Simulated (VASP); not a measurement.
# BiTe (Fm-3m) in VASP: notebook

The runs below take BiTe through single point, with BLYP.

Program: VASP 6.6.1. These are calculated values, not measurements. Logs are shortened: lines on timing, memory, paths and dates and some standing lists are left out, and cuts for length are marked.

## 1. The cell of the first run

It takes space group Fm-3m (No. 225, cubic). The conventional cell has a = 6.470 Å, b = 6.470 Å, c = 6.470 Å, α = 90.00°, β = 90.00°, γ = 90.00°. Bi (site symmetry m-3m) has 6 Te at 3.23 Å within 4.3 Å. Te (site symmetry m-3m) has 6 Bi at 3.23 Å within 4.3 Å.

## 2. Single point, BLYP, non-collinear spin, zero start, spin-orbit coupling

The input, INCAR:

```
SYSTEM = BiTe
AGGAC = 1.0 ; AGGAX = 1.0
ALDAC = 0.0 ; ALDAX = 1.0
ALGO = Normal ; EDIFF = 1E-6
ENCUT = 500 ; GGA = B5
GGA_COMPAT = .False. ; ISIF = 2
ISMEAR = 0 ; LASPH = .True.
LCHARG = .False. ; LNONCOLLINEAR = .True.
LORBIT = 11 ; LORBMOM = .True.
LREAL = .False. ; LSORBIT = .True.
LWAVE = .False. ; MAGMOM = 0 0 0 0 0 0
NBANDS = 33 ; NELM = 200
PREC = Accurate ; SIGMA = 0.1
```

The input, KPOINTS:

```
k-points
0
Gamma
  5 5 5
  0 0 0
```

The input, POSCAR:

```
BiTe
1.0
    0.0000000000      3.2350000000      3.2350000000
    3.2350000000      0.0000000000      3.2350000000
    3.2350000000      3.2350000000      0.0000000000
Bi Te
1 1
Direct
    0.0000000000      0.0000000000      0.0000000000
    0.5000000000      0.5000000000      0.5000000000
```

Potentials or basis: VASP PAW PBE potentials, release 64 (Bi_d, Te).

Command:

```
$ cat potpaw_PBE.64/Bi_d/POTCAR potpaw_PBE.64/Te/POTCAR > POTCAR
$ mpirun -np 1 vasp_ncl > vasp.out
```

OUTCAR:

```text
SYSTEM = BiTe
   EDIFF = 1E-6
   ENCUT = 500
   GGA = B5
   ISIF = 2
   ISMEAR = 0
   LASPH = .True.
   LNONCOLLINEAR = .True.
   LORBIT = 11
   LREAL = .False.
   LSORBIT = .True.
   NELM = 200
   PREC = Accurate

 ion  position               nearest neighbor table
   1  0.000  0.000  0.000-   2 3.23   2 3.23   2 3.23   2 3.23   2 3.23   2 3.23
   2  0.500  0.500  0.500-   1 3.23   1 3.23   1 3.23   1 3.23   1 3.23   1 3.23

  LATTYP: Found a face centered cubic cell.
 ALAT       =     6.4700000000

  Lattice vectors:

 A1 = (   0.0000000000,   3.2350000000,   3.2350000000)
 A2 = (   3.2350000000,   0.0000000000,   3.2350000000)
 A3 = (   3.2350000000,   3.2350000000,   0.0000000000)

Analysis of symmetry for initial positions (statically):
=====================================================================
 Subroutine PRICEL returns:
 Original cell was already a primitive cell.

 Routine SETGRP: Setting up the symmetry group for a
 face centered cubic supercell.

 Subroutine GETGRP returns: Found 48 space group operations
 (whereof 48 operations were pure point group operations)
 out of a pool of 48 trial point group operations.

The static configuration has the point symmetry O_h .

Analysis of symmetry for dynamics (positions and initial velocities):
=====================================================================
 Subroutine PRICEL returns:
 Original cell was already a primitive cell.

 Routine SETGRP: Setting up the symmetry group for a
 face centered cubic supercell.

 Subroutine GETGRP returns: Found 48 space group operations
 (whereof 48 operations were pure point group operations)
 out of a pool of 48 trial point group operations.

The dynamic configuration has the point symmetry O_h .

Analysis of structural, dynamic, and magnetic symmetry:
=====================================================================
 Subroutine PRICEL returns:
 Original cell was already a primitive cell.

 Routine SETGRP: Setting up the symmetry group for a
 face centered cubic supercell.

 Subroutine GETGRP returns: Found 48 space group operations
 (whereof 48 operations were pure point group operations)
 out of a pool of 48 trial point group operations.

The overall configuration has the point symmetry O_h .

 Subroutine INISYM returns: Found 48 space group operations
 (whereof 48 operations are pure point group operations),
 and found     1 'primitive' translations

----------------------------------------------------------------------------------------

                                     Primitive cell

  volume of cell :      67.7100

  direct lattice vectors                    reciprocal lattice vectors
     0.000000000  3.235000000  3.235000000    -0.154559505  0.154559505  0.154559505
     3.235000000  0.000000000  3.235000000     0.154559505 -0.154559505  0.154559505
     3.235000000  3.235000000  0.000000000     0.154559505  0.154559505 -0.154559505

  length of vectors
     4.574980874  4.574980874  4.574980874     0.267704916  0.267704916  0.267704916

  position of ions in fractional coordinates (direct lattice)
     0.000000000  0.000000000  0.000000000
     0.500000000  0.500000000  0.500000000

  ion indices of the primitive-cell ions
   primitive index   ion index
                 1           1
                 2           2

----------------------------------------------------------------------------------------

 KPOINTS: k-points

Automatic generation of k-mesh.
 Grid dimensions read from file:
 generate k-points for:    5    5    5

 Generating k-lattice:

  Cartesian coordinates                     Fractional coordinates (reciprocal lattice)
    -0.030911901  0.030911901  0.030911901     0.200000000  0.000000000  0.000000000
     0.030911901 -0.030911901  0.030911901     0.000000000  0.200000000  0.000000000
     0.030911901  0.030911901 -0.030911901     0.000000000  0.000000000  0.200000000

  Length of vectors
     0.053540983  0.053540983  0.053540983

  Shift w.r.t. Gamma in fractional coordinates (k-lattice)
     0.000000000  0.000000000  0.000000000

 Subroutine IBZKPT returns following result:
 ===========================================

 Found     10 irreducible k-points:

 Following reciprocal coordinates:
            Coordinates               Weight
  0.000000  0.000000  0.000000      1.000000
  0.200000  0.000000  0.000000      8.000000
  0.400000  0.000000  0.000000      8.000000
  0.200000  0.200000  0.000000      6.000000
  0.400000  0.200000  0.000000     24.000000
 -0.400000  0.200000  0.000000     24.000000
 -0.200000  0.200000  0.000000     12.000000
  0.400000  0.400000  0.000000      6.000000
[... 29 lines left out ...]
   TEBEG  =    0.0;   TEEND  =   0.0 temperature during run
   PSTRESS=    0.0 pullay stress
   NELECT =      21.0000    total number of electrons
   NUPDOWN=      -1.0000    fix difference up-down
   EMIN   =  10.00;   EMAX   =-10.00  energy-range for DOS
   EFERMI =   0.00;   METHOD = LEGACY
   ISMEAR =     0;   SIGMA  =   0.10  broadening in eV -4-tet -1-fermi 0-gaus
   EFERMI_NEDOS =   21; number of points for ismear=-14 and -15
   IALGO  =     38    algorithm
   IMIX   =      4    mixing-type and parameters
     AMIX     =   0.40;   BMIX     =  1.00
     AMIX_MAG =   1.60;   BMIX_MAG =  1.00
  volume/ion in A,a.u.               =      33.86       228.46
  Fermi-wavevector in a.u.,A,eV,Ry     =   1.108146  2.094092 16.707785  1.227988
  Thomas-Fermi vector in A             =   2.244669
   LORBIT       =     11    0 simple, 1 ext, 2 COOP (PROOUT), +10 PAW based schemes
   GGA     = B5    functional components
   LHFCALC =     F    Hartree Fock is set to
   AEXX    =    0.0000 exact exchange contribution
   IVDW    =     0    specifies the selected vdW correction
   LEPSILON=     F    determine dielectric tensor
   LRPA    =     F    only Hartree local field effects (RPA)
 Gauss-broadening in eV      SIGMA  =   0.10
  energy-cutoff  :      500.00
  volume of cell :       67.71
 maximum number of plane-waves:      3518
 NGX is ok and might be reduce to    36

 number of electron      21.0000000 magnetization       0.0000000      0.0000000      0.0000000

 number of electron      21.0000001 magnetization       0.0000000     -0.0000000      0.0000000

 number of electron      21.0000001 magnetization      -0.0000000      0.0000000     -0.0000000

 Free energy of the ion-electron system (eV)
  ---------------------------------------------------
  ext. energy  EPLUGINS =         0.00000000
  ---------------------------------------------------
  free energy    TOTEN  =        -6.76469524 eV

  energy without entropy =       -6.74212764  energy(sigma->0) =       -6.75341144

 E-fermi :   7.0748     XC(G=0):  -8.7729

 val. band max:        7.0117631458   @ k =  -0.4000   0.2000   0.0000
 cond. band min:       7.0955596709   @ k =  -0.4000   0.4000   0.2000
 fundamental gap:      0.0837965251
 Fermi energy:         7.0747952658

 k-point     1 :       0.0000    0.0000    0.0000
  band No.  band energies     occupation
      1     -17.5204      1.00000
      2     -17.5204      1.00000
      3     -17.5204      1.00000
      4     -17.5204      1.00000
      5     -14.5777      1.00000
      6     -14.5777      1.00000
[... 349 lines left out ...]
     32      16.1197      0.00000
     33      16.3735      0.00000

------------------------ aborting loop because EDIFF is reached ----------------------------------------

  FORCE on cell =-STRESS in cart. coord.  units (eV):
  Direction    XX          YY          ZZ          XY          YZ          ZX
  --------------------------------------------------------------------------------------
  -------------------------------------------------------------------------------------
  Total        2.7166549      2.7166549      2.7166549      0.0000000      0.0000000     -0.0000000
  in kB       64.2824190     64.2824190     64.2824190      0.0000000      0.0000000     -0.0000000
  external PRESSURE =      64.2824190 kB  Pullay stress =       0.0000000 kB

 VOLUME and BASIS-vectors are now :
 -----------------------------------------------------------------------------
  energy-cutoff  :      500.00
  volume of cell :       67.71
      direct lattice vectors                 reciprocal lattice vectors
     0.000000000  3.235000000  3.235000000    -0.154559505  0.154559505  0.154559505
     3.235000000  0.000000000  3.235000000     0.154559505 -0.154559505  0.154559505
     3.235000000  3.235000000  0.000000000     0.154559505  0.154559505 -0.154559505

 POSITION                                       TOTAL-FORCE (eV/Angst)
 -----------------------------------------------------------------------------------
      0.00000      0.00000      0.00000         0.000000     -0.000000      0.000000
      3.23500      3.23500      3.23500        -0.000000      0.000000     -0.000000
 -----------------------------------------------------------------------------------
    total drift:                               -0.000000      0.000000      0.000000

  FREE ENERGIE OF THE ION-ELECTRON SYSTEM (eV)
  ---------------------------------------------------
  free  energy   TOTEN  =        -6.7646952374 eV

  energy  without entropy=       -6.7421276417  energy(sigma->0) =       -6.75341144

 orbital moment (x)

 # of ion     p       d       tot
 ----------------------------------------
  1         0.000   0.000   0.000
  2         0.000   0.000   0.000
 ----------------------------------------
            0.000   0.000   0.000

 orbital moment (y)

 # of ion     p       d       tot
 ----------------------------------------
  1         0.000  -0.000  -0.000
  2         0.000  -0.000  -0.000
 ----------------------------------------
            0.000  -0.000  -0.000

 orbital moment (z)

 # of ion     p       d       tot
 ----------------------------------------
  1        -0.000   0.000  -0.000
  2        -0.000   0.000  -0.000
 ----------------------------------------
           -0.000   0.000  -0.000

 Spin-Orbit-Coupling matrix elements

 Ion:    1  E_soc:     -2.0156872
 l=   1
     0.0000000    -0.2700704    -0.2700704
    -0.2700704     0.0000000    -0.2700704
    -0.2700704    -0.2700704     0.0000000
 l=   2
     0.0000000    -0.0131956     0.0000000    -0.0131956    -0.0526818
    -0.0131956     0.0000000    -0.0395114    -0.0131956    -0.0131705
     0.0000000    -0.0395114     0.0000000    -0.0395114     0.0000000
    -0.0131956    -0.0131956    -0.0395114     0.0000000    -0.0131705
    -0.0526818    -0.0131705     0.0000000    -0.0131705     0.0000000
 l=   3
     0.0000000     0.0000000     0.0000000     0.0000000     0.0000000     0.0000000     0.0000000
     0.0000000     0.0000000     0.0000000     0.0000000     0.0000000     0.0000000     0.0000000
     0.0000000     0.0000000     0.0000000     0.0000000     0.0000000     0.0000000     0.0000000
     0.0000000     0.0000000     0.0000000     0.0000000     0.0000000     0.0000000     0.0000000
     0.0000000     0.0000000     0.0000000     0.0000000     0.0000000     0.0000000     0.0000000
     0.0000000     0.0000000     0.0000000     0.0000000     0.0000000     0.0000000     0.0000000
     0.0000000     0.0000000     0.0000000     0.0000000     0.0000000     0.0000000     0.0000000

 Ion:    2  E_soc:     -0.2410349
 l=   1
     0.0000000    -0.0403729    -0.0403729
    -0.0403729     0.0000000    -0.0403729
    -0.0403729    -0.0403729     0.0000000
 l=   2
     0.0000000    -0.0000113     0.0000000    -0.0000113     0.0002117
    -0.0000113     0.0000000     0.0001588    -0.0000113     0.0000529
     0.0000000     0.0001588     0.0000000     0.0001588     0.0000000
    -0.0000113    -0.0000113     0.0001588     0.0000000     0.0000529
     0.0002117     0.0000529     0.0000000     0.0000529     0.0000000
 l=   3
     0.0000000     0.0000000     0.0000000     0.0000000     0.0000000     0.0000000     0.0000000
     0.0000000     0.0000000     0.0000000     0.0000000     0.0000000     0.0000000     0.0000000
     0.0000000     0.0000000     0.0000000     0.0000000     0.0000000     0.0000000     0.0000000
     0.0000000     0.0000000     0.0000000     0.0000000     0.0000000     0.0000000     0.0000000
     0.0000000     0.0000000     0.0000000     0.0000000     0.0000000     0.0000000     0.0000000
     0.0000000     0.0000000     0.0000000     0.0000000     0.0000000     0.0000000     0.0000000
     0.0000000     0.0000000     0.0000000     0.0000000     0.0000000     0.0000000     0.0000000

 total charge

# of ion       s       p       d       tot
------------------------------------------
    1        1.575   1.229   9.933  12.738
    2        1.418   1.951   0.029   3.398
--------------------------------------------------
tot          2.993   3.180   9.962  16.136

 magnetization (x)

# of ion       s       p       d       tot
------------------------------------------
    1        0.000  -0.000   0.000  -0.000
    2       -0.000  -0.000  -0.000  -0.000
--------------------------------------------------
tot         -0.000  -0.000  -0.000  -0.000

 magnetization (y)

# of ion       s       p       d       tot
------------------------------------------
    1        0.000   0.000   0.000   0.000
    2       -0.000  -0.000  -0.000  -0.000
--------------------------------------------------
tot         -0.000  -0.000  -0.000  -0.000

 magnetization (z)

# of ion       s       p       d       tot
------------------------------------------
    1        0.000   0.000  -0.000   0.000
    2        0.000   0.000   0.000   0.000
--------------------------------------------------
tot          0.000   0.000   0.000   0.000
```

It took 2.1 min on 1 thread of Intel Xeon (Emerald Rapids), shared host; peak memory 0.38 GiB.

What came out:

| Property | Result |
| --- | --- |
| Free energy | -6.7647 eV |
| Pressure | 6.4 GPa |
| Net moment | 0.00 μB per cell |
| Valence electrons inside the program's atomic spheres | Bi 12.74; Te 3.40 |

Moments on the atoms (μB; x, y, z):
```
Bi  0.00 0.00 0.00
Te  0.00 0.00 0.00
```

Caveat: the cell stands under pressure; the PAW data sets were made with another functional, which shifts forces and pressure a little.

## 3. Single point, BLYP

This run uses another cell than the first one, of 32.50 Å³/atom.

The input, INCAR:

```
PREC = Accurate ; ENCUT = 500
EDIFF = 1E-6 ; ISMEAR = -1
SIGMA = 0.02 ; LREAL = F
LASPH = T ; NELM = 120
ALGO = Normal ; ISIF = 2
LWAVE = F ; LCHARG = F
GGA = B5 ; ALDAX = 1.0
AGGAX = 1.0 ; AGGAC = 1.0
ALDAC = 0.0 ; NBANDS = 18
GGA_COMPAT = F
```

The input, KPOINTS:

```
regular mesh
0
Gamma
  7 7 7
```

The input, POSCAR:

```
BiTe
1.0
    0.0000000000      3.1912784242      3.1912784242
    3.1912784242      0.0000000000      3.1912784242
    3.1912784242      3.1912784242      0.0000000000
Bi Te
1 1
Direct
    0.0000000000      0.0000000000      0.0000000000
    0.5000000000      0.5000000000      0.5000000000
```

Potentials or basis: VASP PAW PBE potentials, release 64 (Bi_d, Te).

Command:

```
$ cat potpaw_PBE.64/Bi_d/POTCAR potpaw_PBE.64/Te/POTCAR > POTCAR
$ mpirun -np 1 vasp_std > vasp.out
```

OUTCAR:

```text
PREC = Accurate
   ENCUT = 500
   EDIFF = 1E-6
   ISMEAR = -1
   LREAL = F
   LASPH = T
   NELM = 120
   ISIF = 2
   GGA = B5

 ion  position               nearest neighbor table
   1  0.000  0.000  0.000-   2 3.19   2 3.19   2 3.19   2 3.19   2 3.19   2 3.19
   2  0.500  0.500  0.500-   1 3.19   1 3.19   1 3.19   1 3.19   1 3.19   1 3.19

  LATTYP: Found a face centered cubic cell.
 ALAT       =     6.3825568484

  Lattice vectors:

 A1 = (   0.0000000000,   3.1912784242,   3.1912784242)
 A2 = (   3.1912784242,   0.0000000000,   3.1912784242)
 A3 = (   3.1912784242,   3.1912784242,   0.0000000000)

Analysis of symmetry for initial positions (statically):
=====================================================================
 Subroutine PRICEL returns:
 Original cell was already a primitive cell.

 Routine SETGRP: Setting up the symmetry group for a
 face centered cubic supercell.

 Subroutine GETGRP returns: Found 48 space group operations
[... 155 lines left out ...]
  ---------------------------------------------------
  free energy    TOTEN  =        -5.69911840 eV

  energy without entropy =       -5.69536087  energy(sigma->0) =       -5.69723963

 E-fermi :   7.6884     XC(G=0):  -8.9746

 val. band max:        7.6393230216   @ k =  -0.4286   0.1429   0.0000
 cond. band min:       7.6986176387   @ k =   0.1429   0.1429   0.0000
 fundamental gap:      0.0592946171
 Fermi energy:         7.6884284780

 k-point     1 :       0.0000    0.0000    0.0000
  band No.  band energies     occupation
      1     -15.4704      2.00000
      2     -15.4704      2.00000
      3     -15.4605      2.00000
      4     -15.4605      2.00000
      5     -15.4605      2.00000
      6      -6.1910      2.00000
[... 397 lines left out ...]
      5     -15.4487      2.00000
      6      -3.7969      2.00000
[... 10 lines left out ...]
     17      17.3713      0.00000
     18      18.2158      0.00000

------------------------ aborting loop because EDIFF is reached ----------------------------------------

  FORCE on cell =-STRESS in cart. coord.  units (eV):
  Direction    XX          YY          ZZ          XY          YZ          ZX
  --------------------------------------------------------------------------------------
  -------------------------------------------------------------------------------------
  Total        2.9264830      2.9264830      2.9264830      0.0000000      0.0000000      0.0000000
  in kB       72.1327530     72.1327530     72.1327530      0.0000000      0.0000000      0.0000000
  external PRESSURE =      72.1327530 kB  Pullay stress =       0.0000000 kB

 VOLUME and BASIS-vectors are now :
 -----------------------------------------------------------------------------
  energy-cutoff  :      500.00
  volume of cell :       65.00
      direct lattice vectors                 reciprocal lattice vectors
     0.000000000  3.191278424  3.191278424    -0.156677022  0.156677022  0.156677022
     3.191278424  0.000000000  3.191278424     0.156677022 -0.156677022  0.156677022
     3.191278424  3.191278424  0.000000000     0.156677022  0.156677022 -0.156677022

 POSITION                                       TOTAL-FORCE (eV/Angst)
 -----------------------------------------------------------------------------------
      0.00000      0.00000      0.00000         0.000000     -0.000000      0.000000
      3.19128      3.19128      3.19128        -0.000000      0.000000     -0.000000
 -----------------------------------------------------------------------------------
    total drift:                               -0.000000      0.000000      0.000000

  FREE ENERGIE OF THE ION-ELECTRON SYSTEM (eV)
  ---------------------------------------------------
  free  energy   TOTEN  =        -5.6991183992 eV

  energy  without entropy=       -5.6953608686  energy(sigma->0) =       -5.69723963
```

stdout:

```text
POSCAR found type information on POSCAR BiTe
 POSCAR found :  2 types and       2 ions
 scaLAPACK will be used
 -----------------------------------------------------------------------------
|                                                                             |
|                                                                             |
|     You enforced a specific xc type in the INCAR file but a different       |
|     I HOPE YOU KNOW WHAT YOU ARE DOING!                                     |
|                                                                             |
 -----------------------------------------------------------------------------

 LDA part: xc-table for (Slater(with rela. corr.)+VWN5), standard interpolation
 POSCAR, INCAR and KPOINTS ok, starting setup
 FFT: planning ... GRIDC
 FFT: planning ... GRID_SOFT
 FFT: planning ... GRID
 WAVECAR not read
 entering main loop
```

It used 40 s of CPU time on 1 thread of Intel(R) Xeon(R) Processor (Emerald Rapids), with other jobs on the host.

What came out:

* Free energy: -5.6991 eV
* Pressure: 7.2 GPa
* Band gap on the k mesh: zero (an odd number of electrons rules out a gap without spin polarisation)

Caveat: the cell stands under pressure; the PAW data sets were made with another functional, which shifts forces and pressure a little; spin-orbit coupling is left out, which moves the levels of the heavy elements; an odd number of electrons without spin polarisation forces a metal; a magnetic or distorted state may lie lower.

The gap in the log of VASP goes by the Fermi energy; the results here count the filled bands.